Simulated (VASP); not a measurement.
# Zn16O in VASP: single point with PBEsol

Aim: the single point of Zn16O with PBEsol.

Program: VASP 6.6.1. These are calculated values, not measurements. Logs are shortened: lines on timing, memory, paths and dates and some standing lists are left out, and cuts for length are marked.

## (1) The cell of the first run

The cell holds a slab with vacuum, 17 atoms: a = 5.320 Å, b = 5.320 Å, c = 20.405 Å, α = 90.00°, β = 90.00°, γ = 60.00°.

## (2) Single point, PBEsol

INCAR

```
  PREC = Accurate
  ENCUT = 520
  EDIFF = 1E-7
  ISMEAR = 0
  SIGMA = 0.05
  LREAL = Auto
  LASPH = T
  NELM = 100
  ALGO = Normal
  ISIF = 2
  LWAVE = F
  LCHARG = F
  GGA = PS
  NBANDS = 113
```

KPOINTS

```
Automatic mesh
0
Gamma
  4 4 1
```

POSCAR

```
Zn16O
1.0
    5.3200000000      0.0000000000      0.0000000000
    2.6600000000      4.6072550000      0.0000000000
    0.0000000000      0.0000000000     20.4054400000
Zn O
16 1
Direct
   -0.1666667028      0.3333334057      0.0490064904
    0.3333332972      0.3333334057      0.0490064904
   -0.1666666486      0.8333332972      0.0490064904
    0.3333333514      0.8333332972      0.0490064904
    0.0027896490     -0.0055740349      0.1690925067
    0.5030679823     -0.0070408519      0.1658242116
    0.0015331204      0.4945732329      0.1654736188
    0.5033279087      0.4948250097      0.1660082311
   -0.1648949125      0.3301473437      0.2782190926
    0.3345610360      0.3288617626      0.2771231593
   -0.1671804260      0.8220131076      0.2778169449
    0.3446978841      0.8223677656      0.2790852341
    0.0112033656     -0.0222868064      0.3836897416
    0.5024467762     -0.0019946801      0.4020714574
    0.0409139656      0.4613829710      0.4094906554
    0.5007624243      0.4644743996      0.4015598291
    0.6738731861      0.6435152819      0.4503878378
```

Potentials or basis: VASP PAW PBE potentials, release 64 (Zn, O).

Launch:

```
cat potpaw_PBE.64/Zn/POTCAR potpaw_PBE.64/O/POTCAR > POTCAR
mpirun -np 1 vasp_std > vasp.out
```

OUTCAR:

```text
PREC = Accurate
   ENCUT = 520
   EDIFF = 1E-7
   ISMEAR = 0
   LREAL = Auto
   LASPH = T
   NELM = 100
   ISIF = 2
   GGA = PS

 ion  position               nearest neighbor table
   1  0.833  0.333  0.049-   3 2.66   4 2.66   2 2.66   2 2.66   4 2.66   3 2.66   7 2.82   8 2.83
                             5 2.91
   2  0.333  0.333  0.049-   4 2.66   3 2.66   1 2.66   1 2.66   3 2.66   4 2.66   7 2.83   8 2.83
                             6 2.85
   3  0.833  0.833  0.049-   1 2.66   2 2.66   4 2.66   4 2.66   2 2.66   1 2.66   6 2.83   7 2.84
                             5 2.89
   4  0.333  0.833  0.049-   2 2.66   1 2.66   3 2.66   3 2.66   1 2.66   2 2.66   6 2.83   8 2.85
                             5 2.89
   5  0.003  0.994  0.169-   6 2.66   7 2.66   8 2.66   8 2.66   6 2.66   7 2.66   9 2.71  11 2.72
                            12 2.74   4 2.89   3 2.89   1 2.91
   6  0.503  0.993  0.166-   8 2.65   7 2.65   5 2.66   5 2.66   7 2.67   8 2.67  11 2.74  10 2.75
                            12 2.76   4 2.83   3 2.83   2 2.85
   7  0.002  0.495  0.165-   8 2.65   6 2.65   5 2.66   5 2.66   6 2.67   8 2.67  11 2.74  10 2.75
                             9 2.76   1 2.82   2 2.83   3 2.84
   8  0.503  0.495  0.166-   6 2.65   7 2.65   5 2.66   5 2.66   7 2.67   6 2.67  10 2.74   9 2.75
                            12 2.76   1 2.83   2 2.83   4 2.85
   9  0.835  0.330  0.278-  11 2.61  12 2.61  10 2.65  10 2.67  13 2.70  12 2.71  11 2.71   5 2.71
                             8 2.75   7 2.76  16 2.96
  10  0.335  0.329  0.277-  11 2.65  12 2.65   9 2.65   9 2.67  12 2.67  11 2.67   8 2.74   7 2.75
                             6 2.75  16 2.90  14 2.97  15 3.02
  11  0.833  0.822  0.278-  12 2.60   9 2.61  10 2.65  13 2.65  10 2.67   9 2.71   5 2.72  12 2.72
                             6 2.74   7 2.74  14 2.96
  12  0.345  0.822  0.279-  11 2.60   9 2.61  13 2.63  10 2.65  10 2.67   9 2.71  11 2.72   5 2.74
                             8 2.76   6 2.76  14 2.94  16 3.00
  13  0.011  0.978  0.384-  12 2.63  11 2.65  16 2.68  14 2.68  16 2.69  14 2.70   9 2.70  15 2.71
                            15 2.72
  14  0.502  0.998  0.402-  17 1.91  15 2.46  16 2.48  13 2.68  13 2.70  16 2.84  15 2.86  12 2.94
                            11 2.96  10 2.97
  15  0.041  0.461  0.409-  17 1.89  16 2.46  14 2.46  13 2.71  13 2.72  14 2.86  16 2.87  10 3.02

  16  0.501  0.464  0.402-  17 1.90  15 2.46  14 2.48  13 2.68  13 2.69  14 2.84  15 2.87  10 2.90
                             9 2.96  12 3.00
  17  0.674  0.644  0.450-  15 1.89  16 1.90  14 1.91

  LATTYP: Found a hexagonal cell.
 ALAT       =     5.3199998717
 C/A-ratio  =     3.8356091150

  Lattice vectors:

 A1 = (  -2.6600000000,  -4.6072550000,   0.0000000000)
 A2 = (   5.3200000000,   0.0000000000,   0.0000000000)
 A3 = (   0.0000000000,   0.0000000000,  20.4054400000)

Analysis of symmetry for initial positions (statically):
=====================================================================
 Subroutine PRICEL returns:
 Original cell was already a primitive cell.

 Routine SETGRP: Setting up the symmetry group for a
 hexagonal supercell.

 Subroutine GETGRP returns: Found  1 space group operations
 (whereof  1 operations were pure point group operations)
 out of a pool of 24 trial point group operations.

The static configuration has the point symmetry C_1 .

Analysis of symmetry for dynamics (positions and initial velocities):
=====================================================================
 Subroutine PRICEL returns:
 Original cell was already a primitive cell.

 Routine SETGRP: Setting up the symmetry group for a
 hexagonal supercell.

 Subroutine GETGRP returns: Found  1 space group operations
 (whereof  1 operations were pure point group operations)
 out of a pool of 24 trial point group operations.

The dynamic configuration has the point symmetry C_1 .

 Subroutine INISYM returns: Found  1 space group operations
 (whereof  1 operations are pure point group operations),
 and found     1 'primitive' translations

----------------------------------------------------------------------------------------

                                     Primitive cell

  volume of cell :     500.1495

  direct lattice vectors                    reciprocal lattice vectors
     5.320000000  0.000000000  0.000000000     0.187969925 -0.108524490  0.000000000
     2.660000000  4.607255000  0.000000000     0.000000000  0.217048980  0.000000000
     0.000000000  0.000000000 20.405440000     0.000000000  0.000000000  0.049006539

  length of vectors
     5.320000000  5.319999872 20.405440000     0.217048975  0.217048980  0.049006539

  position of ions in fractional coordinates (direct lattice)
     0.833333297  0.333333406  0.049006490
     0.333333297  0.333333406  0.049006490
     0.833333351  0.833333297  0.049006490
     0.333333351  0.833333297  0.049006490
     0.002789649  0.994425965  0.169092507
     0.503067982  0.992959148  0.165824212
[... 9 lines left out ...]
     0.500762424  0.464474400  0.401559829
     0.673873186  0.643515282  0.450387838

  ion indices of the primitive-cell ions
   primitive index   ion index
                 1           1
                 2           2
                 3           3
                 4           4
                 5           5
                 6           6
[... 9 lines left out ...]
                16          16
                17          17

----------------------------------------------------------------------------------------

 KPOINTS: Automatic mesh

Automatic generation of k-mesh.
 Grid dimensions read from file:
 generate k-points for:    4    4    1

 Generating k-lattice:

  Cartesian coordinates                     Fractional coordinates (reciprocal lattice)
     0.046992481 -0.027131123  0.000000000     0.250000000  0.000000000  0.000000000
     0.000000000  0.054262245  0.000000000     0.000000000  0.250000000  0.000000000
     0.000000000  0.000000000  0.049006539     0.000000000  0.000000000  1.000000000

  Length of vectors
     0.054262244  0.054262245  0.049006539

  Shift w.r.t. Gamma in fractional coordinates (k-lattice)
     0.000000000  0.000000000  0.000000000

 Subroutine IBZKPT returns following result:
 ===========================================

 Found     10 irreducible k-points:

 Following reciprocal coordinates:
            Coordinates               Weight
  0.000000  0.000000  0.000000      1.000000
  0.250000  0.000000  0.000000      2.000000
  0.250000  0.250000  0.000000      2.000000
  0.000000  0.250000  0.000000      2.000000
  0.500000  0.000000  0.000000      1.000000
  0.500000  0.500000  0.000000      1.000000
  0.000000  0.500000  0.000000      1.000000
  0.500000  0.250000  0.000000      2.000000
  0.250000  0.500000  0.000000      2.000000
 -0.250000  0.250000  0.000000      2.000000
   k-points           NKPTS =     10   k-points in BZ     NKDIM =     10   number of bands    NBANDS=    113
   number of dos      NEDOS =    301   number of ions     NIONS =     17
   total plane-waves  NPLWV = 256000
   dimension x,y,z NGX =    40 NGY =   40 NGZ =  160
   dimension x,y,z NGXF=    80 NGYF=   80 NGZF=  320
   ions per type =              16   1
   NGX,Y,Z   is equivalent  to a cutoff of  12.50, 12.50, 13.04 a.u.
   NGXF,Y,Z  is equivalent  to a cutoff of  25.00, 25.00, 26.07 a.u.
 SYSTEM =  unknown system
   PREC   = accura    normal or accurate (medium, high low for compatibility)
   ISTART =      0    job   : 0-new  1-cont  2-samecut
   ICHARG =      2    charge: 1-file 2-atom 10-const
   ISPIN  =      1    spin polarized calculation?
   LNONCOLLINEAR =      F non collinear calculations
   LSORBIT =      F    spin-orbit coupling
   LASPH  =      T    aspherical Exc in radial PAW
   ENCUT  =  520.0 eV  38.22 Ry    6.18 a.u.   9.89  9.89 37.94*2*pi/ulx,y,z
   NELM   =    100;   NELMIN=  2; NELMDL= -5     # of ELM steps
   EDIFF  = 0.1E-06   stopping-criterion for ELM
   LREAL  =      T    real-space projection
   EDIFFG = 0.1E-05   stopping-criterion for IOM
   NSW    =      0    number of steps for IOM
   IBRION =     -1    ionic relax: 0-MD 1-quasi-New 2-CG
   NFREE  =      0    steps in history (QN), initial steepest desc. (CG)
   ISIF   =      2    stress and relaxation
   ISYM   =      2    0-nonsym 1-usesym 2-fastsym
   POTIM  = 0.5000    time-step for ionic-motion
   TEBEG  =    0.0;   TEEND  =   0.0 temperature during run
   PSTRESS=    0.0 pullay stress
   NELECT =     198.0000    total number of electrons
   NUPDOWN=      -1.0000    fix difference up-down
   EMIN   =  10.00;   EMAX   =-10.00  energy-range for DOS
   EFERMI =   0.00;   METHOD = LEGACY
   ISMEAR =     0;   SIGMA  =   0.05  broadening in eV -4-tet -1-fermi 0-gaus
   EFERMI_NEDOS =   21; number of points for ismear=-14 and -15
   IALGO  =     38    algorithm
   IMIX   =      4    mixing-type and parameters
     AMIX     =   0.40;   BMIX     =  1.00
     AMIX_MAG =   1.60;   BMIX_MAG =  1.00
  volume/ion in A,a.u.               =      29.42       198.54
  Fermi-wavevector in a.u.,A,eV,Ry     =   1.202071  2.271584 19.660058  1.444974
  Thomas-Fermi vector in A             =   2.337862
   LORBIT       =      0    0 simple, 1 ext, 2 COOP (PROOUT), +10 PAW based schemes
   GGA     = PS    functional components
   LHFCALC =     F    Hartree Fock is set to
   AEXX    =    0.0000 exact exchange contribution
   IVDW    =     0    specifies the selected vdW correction
   LEPSILON=     F    determine dielectric tensor
   LRPA    =     F    only Hartree local field effects (RPA)
 non-spin polarized calculation
 Gauss-broadening in eV      SIGMA  =   0.05
  energy-cutoff  :      520.00
  volume of cell :      500.15
 maximum number of plane-waves:     13544
   NGX = 19   NGY = 19   NGZ = 75

 number of electron     197.9999996 magnetization

 Free energy of the ion-electron system (eV)
  ---------------------------------------------------
  ext. energy  EPLUGINS =         0.00000000
  ---------------------------------------------------
  free energy    TOTEN  =       -30.53890385 eV

  energy without entropy =      -30.53336152  energy(sigma->0) =      -30.53613269

 E-fermi :  -1.0344     XC(G=0):  -6.4516

 val. band max:       -1.1565418367   @ k =   0.5000   0.2500   0.0000
 cond. band min:      -1.0222422607   @ k =   0.0000   0.2500   0.0000
 fundamental gap:      0.1342995760
 Fermi energy:        -1.0343967826

 k-point     1 :       0.0000    0.0000    0.0000
  band No.  band energies     occupation
      1     -19.4326      2.00000
      2     -11.3227      2.00000
      3     -10.1818      2.00000
      4      -9.5364      2.00000
      5      -9.4376      2.00000
      6      -9.4255      2.00000
[... 103 lines left out ...]
    110       1.2674      0.00000
    111       1.8561      0.00000

 k-point     2 :       0.2500    0.0000    0.0000
  band No.  band energies     occupation
      1     -19.4239      2.00000
      2     -10.8795      2.00000
      3      -9.8118      2.00000
      4      -9.3941      2.00000
      5      -9.3256      2.00000
      6      -9.3016      2.00000
[... 904 lines left out ...]
 k-point    10 :      -0.2500    0.2500    0.0000
  band No.  band energies     occupation
      1     -19.4154      2.00000
      2     -10.0748      2.00000
      3      -9.3012      2.00000
      4      -9.2640      2.00000
      5      -9.2539      2.00000
      6      -9.1641      2.00000
[... 103 lines left out ...]
    110       3.2877      0.00000
    111       3.6705      0.00000
 [bands above 111 left out]

------------------------ aborting loop because EDIFF is reached ----------------------------------------

  FORCE on cell =-STRESS in cart. coord.  units (eV):
  Direction    XX          YY          ZZ          XY          YZ          ZX
  --------------------------------------------------------------------------------------
  -------------------------------------------------------------------------------------
  Total       -4.8388663     -5.4681947      0.4949871     -0.0783635      0.2500006      0.0137911
  in kB      -15.5008089    -17.5167973      1.5856402     -0.2510294      0.8008513      0.0441784
  external PRESSURE =     -10.4773220 kB  Pullay stress =       0.0000000 kB

 VOLUME and BASIS-vectors are now :
 -----------------------------------------------------------------------------
  energy-cutoff  :      520.00
  volume of cell :      500.15
      direct lattice vectors                 reciprocal lattice vectors
     5.320000000  0.000000000  0.000000000     0.187969925 -0.108524490  0.000000000
     2.660000000  4.607255000  0.000000000     0.000000000  0.217048980  0.000000000
     0.000000000  0.000000000 20.405440000     0.000000000  0.000000000  0.049006539

 POSITION                                       TOTAL-FORCE (eV/Angst)
 -----------------------------------------------------------------------------------
      5.32000      1.53575      1.00000        -0.005953     -0.035471     -0.019010
      2.66000      1.53575      1.00000         0.005911     -0.016825     -0.005538
      6.65000      3.83938      1.00000         0.019706      0.010369     -0.011750
      3.99000      3.83938      1.00000        -0.020834      0.005112     -0.021235
      2.66001      4.58157      3.45041         0.000482     -0.001778     -0.002766
      5.31759      4.57482      3.38372        -0.000327      0.002662     -0.002926
[... 9 lines left out ...]
      3.89956      2.13995      8.19400        -0.044609     -0.027771     -0.027962
      5.29676      2.96484      9.19036        -0.006538      0.011817      0.129800
 -----------------------------------------------------------------------------------
    total drift:                               -0.001228      0.003600     -0.006116

  FREE ENERGIE OF THE ION-ELECTRON SYSTEM (eV)
  ---------------------------------------------------
  free  energy   TOTEN  =       -30.5389038524 eV

  energy  without entropy=      -30.5333615190  energy(sigma->0) =      -30.53613269
```

Wall time 51 min (1 thread of Intel Xeon 8259CL, shared host); peak memory 0.76 GiB.

Results:

```
Free energy            : -30.5389 eV
Largest force          : 0.131 eV/Å
Band gap on the k mesh : zero (bands 99 and 100 overlap by 1.05 eV)
```

Forces on the atoms (eV/Å):
```
Zn  -0.006 -0.035 -0.019
Zn   0.006 -0.017 -0.006
Zn   0.020  0.010 -0.012
Zn  -0.021  0.005 -0.021
Zn   0.000 -0.002 -0.003
Zn   0.000  0.003 -0.003
Zn   0.002  0.003 -0.004
Zn  -0.002  0.003 -0.004
Zn   0.001 -0.001  0.005
Zn  -0.002 -0.002  0.006
Zn   0.000  0.000  0.000
Zn   0.001  0.002  0.001
Zn  -0.003  0.009  0.017
Zn   0.004  0.064 -0.034
Zn   0.051 -0.027 -0.027
Zn  -0.045 -0.028 -0.028
O   -0.007  0.012  0.130
```

Caveat: there is no dipole correction, which matters where the two faces differ; the PAW data sets were made with another functional, which shifts forces and pressure a little.

The gap in the log of VASP goes by the Fermi energy; the results here count the filled bands.